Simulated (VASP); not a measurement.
Input of a VASP 6.6.1 run:

INCAR

```
SYSTEM = Cr
PREC = Accurate
ENCUT = 500
EDIFF = 1E-6
ISMEAR = -1
SIGMA = 0.1
LREAL = .False.
LASPH = .True.
NELM = 120
ALGO = Normal
ISIF = 2
LWAVE = .False.
LCHARG = .False.
GGA = CA
NBANDS = 12
GGA_COMPAT = .False.
```

The input KPOINTS:

```
regular mesh
0
Gamma
  16 16 16
  0 0 0
```

File POSCAR:

```
Cr
1.0
   -1.3942485114      1.3942485114      1.3942485114
    1.3942485114     -1.3942485114      1.3942485114
    1.3942485114      1.3942485114     -1.3942485114
Cr
1
Direct
    0.0000000000      0.0000000000      0.0000000000
```

Potentials or basis: VASP PAW LDA potentials, release 64 (Cr_pv).

Run with:

```console
$ cat potpaw_LDA.64/Cr_pv/POTCAR > POTCAR
$ mpirun -np 1 vasp_std > vasp.out
```

(1) Predict the band gap on the k mesh.

(2) Estimate the pressure.

Results:

(1) zero (band 6 reaches 14.43 eV, above the bottom of band 7 at 10.73 eV).

(2) 0.0 GPa.

Caveat: the run has no spin polarisation.

The LDA single point behind this needed 24 s of wall time on one MPI rank of Intel Xeon 8259CL. The host was shared, so the time is rough.
